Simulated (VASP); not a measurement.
# In3B2H3: single point with PBE

In3B2H3:

```xyz
8
Lattice="2.9267 -4.7579 0.0000 2.9267 4.7579 0.0000 0.0000 0.0000 4.5967" Properties=species:S:1:pos:R:3 pbc="T T T"
In    2.9267   -3.1312    2.2984
In    2.9267    3.1312    2.2984
In    2.9267    0.0000    0.0000
B     0.7632    0.0000    0.0000
B     5.0902    0.0000    0.0000
H     1.9136    0.0000    2.2984
H     3.9398    0.0000    2.2984
H     2.9267    0.0000    2.2984
```

The cell was generated, and may not be a known phase.

```
Program                : VASP 6.6.1
Task                   : single point
Functional             : PBE
Potentials or basis    : VASP PAW PBE potentials, release 64 (In_d, B, H)
Cutoff                 : 500 eV
k mesh                 : 3 × 3 × 3
Occupations            : gaussian, width 0.15 eV
Spin                   : no spin polarisation
Dipole correction      : no
Further INCAR settings : ALGO = Normal; EDIFF = 1e-06; NBANDS = 34
```

* Pressure: 0.2 GPa
* Largest force: 0.033 eV/Å
* Band gap on the k mesh: zero (bands 24 and 25 overlap by 0.63 eV)

Forces in eV/Å, atoms in the order of the input:
```
In   0.000 -0.025  0.000
In   0.000  0.025  0.000
In   0.000  0.000  0.000
B    0.033  0.000  0.000
B   -0.033  0.000  0.000
H   -0.007  0.000  0.000
H    0.007  0.000  0.000
H    0.000  0.000  0.000
```

Stress tensor (GPa, compression positive):
```
0.01 0.00 0.00
0.00 0.21 0.00
0.00 0.00 0.52
```

Levels at points of the mesh, in eV from the Fermi level:
| k point | band 22 | band 23 | band 24 | band 25 | band 26 | band 27 |
| --- | --- | --- | --- | --- | --- | --- |
| (0.00, 0.00, 0.00) | -2.83 | -0.92 | -0.74 | -0.64 | 0.31 | 2.58 |

Wall time 77 s on 1 thread of Intel Xeon 8259CL, on a shared host, peak memory 0.25 GiB.

Caveat: the k points lie up to 0.46 Å⁻¹ apart, too coarse for converged energies and pressures of a metal; spin-orbit coupling is left out, which moves the levels of the heavy elements.
